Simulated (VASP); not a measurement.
# BaTiO3 (Pm-3m) in VASP: notebook

BaTiO3 is run at these levels: PBE; tasks: single point.

Everything below comes from runs of VASP 6.6.1. Logs are shortened: lines on timing, memory, paths and dates and some standing lists are left out, and cuts for length are marked.

## (1) The cell of the first run

The structure is cubic, space group Pm-3m (No. 221). The conventional cell has a = 4.019 Å, b = 4.019 Å, c = 4.019 Å, α = 90.00°, β = 90.00°, γ = 90.00°. Within 3.7 Å of Ba (site symmetry m-3m) lie 12 O at 2.84 Å and 8 Ti at 3.48 Å. O (site symmetry 4/mmm) has 2 Ti at 2.01 Å within 2.7 Å. Within 2.7 Å of Ti (site symmetry m-3m) lie 6 O at 2.01 Å.

## (2) Single point, PBE

Input file INCAR:

```
  ALGO = Normal
  EDIFF = 1E-6
  ENCUT = 600
  GGA = PE
  GGA_COMPAT = F
  ISIF = 2
  ISMEAR = 0
  LASPH = T
  LCHARG = T
  LELF = T
  LREAL = F
  LVHAR = T
  LWAVE = F
  NBANDS = 28
  NELM = 120
  PREC = Accurate
  SIGMA = 0.1
```

Input file KPOINTS:

```
k-points
0
Gamma
  4 4 4
```

Input file POSCAR:

```
BaTiO3
1.0
    4.0194532082      0.0000000000      0.0000000000
    0.0000000000      4.0194532082      0.0000000000
    0.0000000000      0.0000000000      4.0194532082
Ba O Ti
1 3 1
Direct
    0.0000000000      0.0000000000      0.0000000000
    0.5000000000      0.5000000000      0.0000000000
    0.0000000000      0.5000000000      0.5000000000
    0.5000000000      0.0000000000      0.5000000000
    0.5000000000      0.5000000000      0.5000000000
```

Potentials or basis: VASP PAW PBE potentials, release 64 (Ba_sv, O, Ti_sv).

Started as:

```bash
$ cat potpaw_PBE.64/Ba_sv/POTCAR potpaw_PBE.64/O/POTCAR potpaw_PBE.64/Ti_sv/POTCAR > POTCAR
$ mpirun -np 1 vasp_std > vasp.out
```

OUTCAR:

```text
EDIFF = 1E-6
   ENCUT = 600
   GGA = PE
   ISIF = 2
   ISMEAR = 0
   LASPH = T
   LREAL = F
   NELM = 120
   PREC = Accurate

 ion  position               nearest neighbor table
   1  0.000  0.000  0.000-   2 2.84   3 2.84   4 2.84   3 2.84   4 2.84   2 2.84   3 2.84   3 2.84
                             2 2.84   4 2.84   4 2.84   2 2.84   5 3.48   5 3.48   5 3.48   5 3.48
   2  0.500  0.500  0.000-   5 2.01   5 2.01   1 2.84   1 2.84   1 2.84   1 2.84
   3  0.000  0.500  0.500-   5 2.01   5 2.01   1 2.84   1 2.84   1 2.84   1 2.84
   4  0.500  0.000  0.500-   5 2.01   5 2.01   1 2.84   1 2.84   1 2.84   1 2.84
   5  0.500  0.500  0.500-   2 2.01   3 2.01   4 2.01   2 2.01   4 2.01   3 2.01   1 3.48   1 3.48
                             1 3.48   1 3.48   1 3.48   1 3.48   1 3.48   1 3.48

  LATTYP: Found a simple cubic cell.
 ALAT       =     4.0194532082

  Lattice vectors:

 A1 = (   4.0194532082,   0.0000000000,   0.0000000000)
 A2 = (   0.0000000000,   4.0194532082,   0.0000000000)
 A3 = (   0.0000000000,   0.0000000000,   4.0194532082)

Analysis of symmetry for initial positions (statically):
=====================================================================
 Subroutine PRICEL returns:
 Original cell was already a primitive cell.

 Routine SETGRP: Setting up the symmetry group for a
 simple cubic supercell.

 Subroutine GETGRP returns: Found 48 space group operations
 (whereof 48 operations were pure point group operations)
 out of a pool of 48 trial point group operations.

The static configuration has the point symmetry O_h .

Analysis of symmetry for dynamics (positions and initial velocities):
=====================================================================
 Subroutine PRICEL returns:
 Original cell was already a primitive cell.

 Routine SETGRP: Setting up the symmetry group for a
 simple cubic supercell.

 Subroutine GETGRP returns: Found 48 space group operations
 (whereof 48 operations were pure point group operations)
 out of a pool of 48 trial point group operations.

The dynamic configuration has the point symmetry O_h .

 Subroutine INISYM returns: Found 48 space group operations
 (whereof 48 operations are pure point group operations),
 and found     1 'primitive' translations

----------------------------------------------------------------------------------------

                                     Primitive cell

  volume of cell :      64.9383

  direct lattice vectors                    reciprocal lattice vectors
     4.019453208  0.000000000  0.000000000     0.248790059  0.000000000  0.000000000
     0.000000000  4.019453208  0.000000000     0.000000000  0.248790059  0.000000000
     0.000000000  0.000000000  4.019453208     0.000000000  0.000000000  0.248790059

  length of vectors
     4.019453208  4.019453208  4.019453208     0.248790059  0.248790059  0.248790059

  position of ions in fractional coordinates (direct lattice)
     0.000000000  0.000000000  0.000000000
     0.500000000  0.500000000  0.000000000
     0.000000000  0.500000000  0.500000000
     0.500000000  0.000000000  0.500000000
     0.500000000  0.500000000  0.500000000

  ion indices of the primitive-cell ions
   primitive index   ion index
                 1           1
                 2           2
                 3           3
                 4           4
                 5           5

----------------------------------------------------------------------------------------

 KPOINTS: k-points

Automatic generation of k-mesh.
 Grid dimensions read from file:
 generate k-points for:    4    4    4

 Generating k-lattice:

  Cartesian coordinates                     Fractional coordinates (reciprocal lattice)
     0.062197515  0.000000000  0.000000000     0.250000000  0.000000000  0.000000000
     0.000000000  0.062197515  0.000000000     0.000000000  0.250000000  0.000000000
     0.000000000  0.000000000  0.062197515     0.000000000  0.000000000  0.250000000

  Length of vectors
     0.062197515  0.062197515  0.062197515

  Shift w.r.t. Gamma in fractional coordinates (k-lattice)
     0.000000000  0.000000000  0.000000000

 Subroutine IBZKPT returns following result:
 ===========================================

 Found     10 irreducible k-points:

 Following reciprocal coordinates:
            Coordinates               Weight
  0.000000  0.000000  0.000000      1.000000
  0.250000  0.000000  0.000000      6.000000
  0.500000  0.000000  0.000000      3.000000
  0.250000  0.250000  0.000000     12.000000
  0.500000  0.250000  0.000000     12.000000
  0.500000  0.500000  0.000000      3.000000
  0.250000  0.250000  0.250000      8.000000
  0.500000  0.250000  0.250000     12.000000
  0.500000  0.500000  0.250000      6.000000
  0.500000  0.500000  0.500000      1.000000
   k-points           NKPTS =     10   k-points in BZ     NKDIM =     10   number of bands    NBANDS=     28
   number of dos      NEDOS =    301   number of ions     NIONS =      5
   total plane-waves  NPLWV =  32768
   dimension x,y,z NGX =    32 NGY =   32 NGZ =   32
   dimension x,y,z NGXF=    64 NGYF=   64 NGZF=   64
   ions per type =               1   3   1
   NGX,Y,Z   is equivalent  to a cutoff of  13.24, 13.24, 13.24 a.u.
   NGXF,Y,Z  is equivalent  to a cutoff of  26.47, 26.47, 26.47 a.u.
 SYSTEM =  unknown system
   PREC   = accura    normal or accurate (medium, high low for compatibility)
   ISTART =      0    job   : 0-new  1-cont  2-samecut
   ICHARG =      2    charge: 1-file 2-atom 10-const
   ISPIN  =      1    spin polarized calculation?
   LNONCOLLINEAR =      F non collinear calculations
   LSORBIT =      F    spin-orbit coupling
   LASPH  =      T    aspherical Exc in radial PAW
   ENCUT  =  600.0 eV  44.10 Ry    6.64 a.u.   8.03  8.03  8.03*2*pi/ulx,y,z
   NELM   =    120;   NELMIN=  2; NELMDL= -5     # of ELM steps
   EDIFF  = 0.1E-05   stopping-criterion for ELM
   LREAL  =      F    real-space projection
   EDIFFG = 0.1E-04   stopping-criterion for IOM
   NSW    =      0    number of steps for IOM
   IBRION =     -1    ionic relax: 0-MD 1-quasi-New 2-CG
   NFREE  =      0    steps in history (QN), initial steepest desc. (CG)
   ISIF   =      2    stress and relaxation
   ISYM   =      2    0-nonsym 1-usesym 2-fastsym
   POTIM  = 0.5000    time-step for ionic-motion
   TEBEG  =    0.0;   TEEND  =   0.0 temperature during run
   PSTRESS=    0.0 pullay stress
   NELECT =      40.0000    total number of electrons
   NUPDOWN=      -1.0000    fix difference up-down
   EMIN   =  10.00;   EMAX   =-10.00  energy-range for DOS
   EFERMI =   0.00;   METHOD = LEGACY
   ISMEAR =     0;   SIGMA  =   0.10  broadening in eV -4-tet -1-fermi 0-gaus
   EFERMI_NEDOS =   21; number of points for ismear=-14 and -15
   IALGO  =     38    algorithm
   IMIX   =      4    mixing-type and parameters
     AMIX     =   0.40;   BMIX     =  1.00
     AMIX_MAG =   1.60;   BMIX_MAG =  1.00
  volume/ion in A,a.u.               =      12.99        87.65
  Fermi-wavevector in a.u.,A,eV,Ry     =   1.392925  2.632247 26.398583  1.940241
  Thomas-Fermi vector in A             =   2.516621
   LORBIT       =      0    0 simple, 1 ext, 2 COOP (PROOUT), +10 PAW based schemes
   GGA     = PE    functional components
   LHFCALC =     F    Hartree Fock is set to
   AEXX    =    0.0000 exact exchange contribution
   IVDW    =     0    specifies the selected vdW correction
   LEPSILON=     F    determine dielectric tensor
   LRPA    =     F    only Hartree local field effects (RPA)
 non-spin polarized calculation
 Gauss-broadening in eV      SIGMA  =   0.10
  energy-cutoff  :      600.00
  volume of cell :       64.94
 maximum number of plane-waves:      2178
   NGX = 17   NGY = 17   NGZ = 17

 number of electron      40.0000005 magnetization

 Free energy of the ion-electron system (eV)
  ---------------------------------------------------
  ext. energy  EPLUGINS =         0.00000000
  ---------------------------------------------------
  free energy    TOTEN  =       -39.97155060 eV

  energy without entropy =      -39.97155060  energy(sigma->0) =      -39.97155060

 E-fermi :   4.1910     XC(G=0): -11.1932

 val. band max:        3.7398051132   @ k =   0.5000   0.5000   0.5000
 cond. band min:       5.4411287882   @ k =   0.0000   0.0000   0.0000
 fundamental gap:      1.7013236750
 Fermi energy:         4.1910090035

 k-point     1 :       0.0000    0.0000    0.0000
  band No.  band energies     occupation
      1     -52.9767      2.00000
      2     -29.1800      2.00000
      3     -29.1800      2.00000
      4     -29.1800      2.00000
      5     -21.1056      2.00000
      6     -13.1250      2.00000
[... 20 lines left out ...]
     27       8.7743      0.00000
     28      10.9839      0.00000

 k-point     2 :       0.2500    0.0000    0.0000
  band No.  band energies     occupation
      1     -52.9763      2.00000
      2     -29.2045      2.00000
      3     -29.1791      2.00000
      4     -29.1791      2.00000
      5     -21.0506      2.00000
      6     -13.1872      2.00000
[... 20 lines left out ...]
     27       9.8753      0.00000
     28      12.0461      0.00000

 k-point     3 :       0.5000    0.0000    0.0000
  band No.  band energies     occupation
      1     -52.9758      2.00000
      2     -29.2287      2.00000
      3     -29.1781      2.00000
      4     -29.1781      2.00000
      5     -20.9941      2.00000
      6     -13.3302      2.00000
[... 20 lines left out ...]
     27      11.2668      0.00000
     28      11.8831      0.00000

 k-point     4 :       0.2500    0.2500    0.0000
  band No.  band energies     occupation
      1     -52.9758      2.00000
      2     -29.2036      2.00000
      3     -29.2029      2.00000
      4     -29.1782      2.00000
      5     -21.0049      2.00000
      6     -13.0821      2.00000
[... 144 lines left out ...]
     27      11.9394      0.00000
     28      11.9877      0.00000

 k-point     9 :       0.5000    0.5000    0.2500
  band No.  band energies     occupation
      1     -52.9744      2.00000
      2     -29.2245      2.00000
      3     -29.2245      2.00000
      4     -29.2000      2.00000
      5     -20.8904      2.00000
      6     -12.5037      2.00000
[... 20 lines left out ...]
     27      11.7184      0.00000
     28      11.7184      0.00000

 k-point    10 :       0.5000    0.5000    0.5000
  band No.  band energies     occupation
      1     -52.9739      2.00000
      2     -29.2234      2.00000
      3     -29.2234      2.00000
      4     -29.2234      2.00000
      5     -20.8588      2.00000
      6     -12.2274      2.00000
[... 20 lines left out ...]
     27      11.2566      0.00000
     28      11.2566      0.00000

------------------------ aborting loop because EDIFF is reached ----------------------------------------

  FORCE on cell =-STRESS in cart. coord.  units (eV):
  Direction    XX          YY          ZZ          XY          YZ          ZX
  --------------------------------------------------------------------------------------
  -------------------------------------------------------------------------------------
  Total        0.6337795      0.6337795      0.6337795     -0.0000000      0.0000000     -0.0000000
  in kB       15.6367977     15.6367977     15.6367977     -0.0000000      0.0000000     -0.0000000
  external PRESSURE =      15.6367977 kB  Pullay stress =       0.0000000 kB

 VOLUME and BASIS-vectors are now :
 -----------------------------------------------------------------------------
  energy-cutoff  :      600.00
  volume of cell :       64.94
      direct lattice vectors                 reciprocal lattice vectors
     4.019453208  0.000000000  0.000000000     0.248790059  0.000000000  0.000000000
     0.000000000  4.019453208  0.000000000     0.000000000  0.248790059  0.000000000
     0.000000000  0.000000000  4.019453208     0.000000000  0.000000000  0.248790059

 POSITION                                       TOTAL-FORCE (eV/Angst)
 -----------------------------------------------------------------------------------
      0.00000      0.00000      0.00000         0.000000      0.000000      0.000000
      2.00973      2.00973      0.00000         0.000000      0.000000      0.000000
      0.00000      2.00973      2.00973         0.000000      0.000000      0.000000
      2.00973      0.00000      2.00973         0.000000      0.000000      0.000000
      2.00973      2.00973      2.00973         0.000000      0.000000      0.000000
 -----------------------------------------------------------------------------------
    total drift:                                0.000000     -0.000000     -0.000000

  FREE ENERGIE OF THE ION-ELECTRON SYSTEM (eV)
  ---------------------------------------------------
  free  energy   TOTEN  =       -39.9715506008 eV

  energy  without entropy=      -39.9715506008  energy(sigma->0) =      -39.97155060
```

Run time: 35 s. Hardware: 1 thread of Intel Xeon 8259CL, shared host; peak memory 0.19 GiB.

Results:

```
Free energy            : -39.9716 eV
Pressure               : 1.6 GPa
Band gap on the k mesh : 1.70 eV (least direct gap 1.86 eV)
```

Caveat: spin-orbit coupling is left out, which moves the levels of the heavy elements.

## (3) Single point, PBE

Input file INCAR:

```
ALGO = Normal
EDIFF = 1E-6
ENCUT = 600
GGA = PE
GGA_COMPAT = False
ISIF = 2
ISMEAR = 0
LASPH = True
LCHARG = True
LELF = True
LREAL = False
LVHAR = True
LWAVE = False
NBANDS = 28
NELM = 120
PREC = Accurate
SIGMA = 0.02
```

Input file KPOINTS:

```
k-points
0
Gamma
  8 8 8
```

POSCAR is that of step 2.

Potentials or basis: VASP PAW PBE potentials, release 64 (Ba_sv, O, Ti_sv).

Started as:

```bash
$ cat potpaw_PBE.64/Ba_sv/POTCAR potpaw_PBE.64/O/POTCAR potpaw_PBE.64/Ti_sv/POTCAR > POTCAR
$ mpirun -np 1 vasp_std > vasp.out
```

Wall time 94 s (1 thread of Intel Xeon 8259CL, shared host); peak memory 0.23 GiB.

It converged, with:

```
Free energy            : -39.9885 eV
Pressure               : 1.5 GPa
Band gap on the k mesh : 1.72 eV (least direct gap 1.88 eV)
```

Levels at points of the mesh, in eV from the valence-band top:
```csv
k point,band 18,band 19,band 20,band 21,band 22,band 23
"(0.00, 0.00, 0.00)",-0.16,-0.16,-0.16,1.72,1.72,1.72
"(0.50, 0.00, 0.00)",-1.81,-0.71,-0.71,1.87,3.42,3.42
"(0.50, 0.50, 0.00)",-0.88,-0.88,-0.09,3.43,3.43,3.84
"(0.50, 0.50, 0.50)",0.00,0.00,0.00,4.08,4.08,4.08
```

Caveat: spin-orbit coupling is left out, which moves the levels of the heavy elements.

## (4) Single point, PBE

Input file INCAR:

```
SYSTEM = BaTiO3
  ALGO = Normal
  EDIFF = 1E-6
  ENCUT = 600
  GGA = PE
  GGA_COMPAT = .False.
  ISIF = 2
  ISMEAR = 0
  LASPH = .True.
  LCHARG = .False.
  LREAL = .False.
  LWAVE = .False.
  NBANDS = 28
  NELM = 120
  PREC = Accurate
  SIGMA = 0.02
```

Input file KPOINTS:

```
k-points
0
Gamma
  8 8 8
  0 0 0
```

POSCAR is that of step 3.

Started as:

```bash
$ cat potpaw_PBE.64/Ba_sv/POTCAR potpaw_PBE.64/O/POTCAR potpaw_PBE.64/Ti_sv/POTCAR > POTCAR
$ mpirun -np 1 vasp_std > vasp.out
```

Run time: 90 s. Hardware: 1 thread of Intel Xeon 8259CL, shared host; peak memory 0.23 GiB.

It converged, with:

| Quantity | Value |
| --- | --- |
| Free energy | -39.9885 eV |
| Pressure | 1.5 GPa |
| Band gap on the k mesh | 1.72 eV (least direct gap 1.88 eV) |

Levels at points of the mesh, in eV from the valence-band top:
```csv
k point,band 16,band 17,band 18,band 19,band 20,band 21,band 22,band 23,band 24,band 25
"(0.00, 0.00, 0.00)",-1.07,-1.07,-0.16,-0.16,-0.16,1.72,1.72,1.72,3.82,3.82
"(0.50, 0.00, 0.00)",-1.88,-1.81,-1.81,-0.71,-0.71,1.87,3.42,3.42,3.82,5.80
"(0.50, 0.50, 0.00)",-2.65,-1.72,-0.88,-0.88,-0.09,3.43,3.43,3.84,4.65,7.53
"(0.50, 0.50, 0.50)",-2.41,-2.41,0.00,0.00,0.00,4.08,4.08,4.08,6.67,6.67
```

Caveat: spin-orbit coupling is left out, which moves the levels of the heavy elements.
